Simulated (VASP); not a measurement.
Wanted: the native input for a VASP 6.6.1 run.

```yaml
Task: single point
Functional: PBEsol
Potentials_or_basis: VASP PAW PBE potentials, release 64 (P)
Cutoff: 520 eV
k_mesh: 9 × 9 × 14
Occupations: fermi-dirac, width 0.1 eV
Spin: no spin polarisation
Dipole_correction: no
Further_INCAR_settings: ALGO = Normal; EDIFF = 1e-06; NBANDS = 14
```

The structure of P lies in POSCAR:

```
P
1.0
    4.4443309710      0.0000000000      0.0000000000
   -2.2221654855      3.8489035237      0.0000000000
    0.0000000000      0.0000000000      2.5187273655
P
3
Direct
    0.0000000000      0.0000000000      0.0000000000
    0.3333333333      0.6666666667      0.5000000000
    0.6666666667      0.3333333333      0.5000000000
```

This isn't the form of P at room conditions, which is orthorhombic.

One way to write it, as run:

INCAR

```
PREC     = Accurate       # precision mode
ENCUT    = 520            # plane-wave cutoff, eV
EDIFF    = 1E-6           # SCF threshold, eV
ISMEAR   = -1             # smearing method
SIGMA    = 0.1            # smearing width, eV
LREAL    = F              # projectors in reciprocal space
LASPH    = T              # aspherical terms in the spheres
NELM     = 100            # most SCF steps
ALGO     = Normal         # electronic algorithm
ISIF     = 2              # what is computed and relaxed
LWAVE    = F              # write WAVECAR
LCHARG   = F              # write CHGCAR
GGA      = PS             # functional
NBANDS   = 14             # bands
```

KPOINTS

```
regular mesh
0
Gamma
  9 9 14
```

Potentials or basis: VASP PAW PBE potentials, release 64 (P).

Run with:

```console
$ cat potpaw_PBE.64/P/POTCAR > POTCAR
$ mpirun -np 1 vasp_std > vasp.out
```

Results of the run:

The pressure is -3.8 GPa. The band gap on the k mesh is zero (an odd number of electrons rules out a gap without spin polarisation).

Caveat: the cell stands under tension; the PAW data sets were made with another functional, which shifts forces and pressure a little; an odd number of electrons without spin polarisation forces a metal; a magnetic or distorted state may lie lower.

Run time: 26 s on 1 thread of Intel(R) Xeon(R) Processor (Emerald Rapids), with other jobs on the host, peak memory 0.18 GiB.
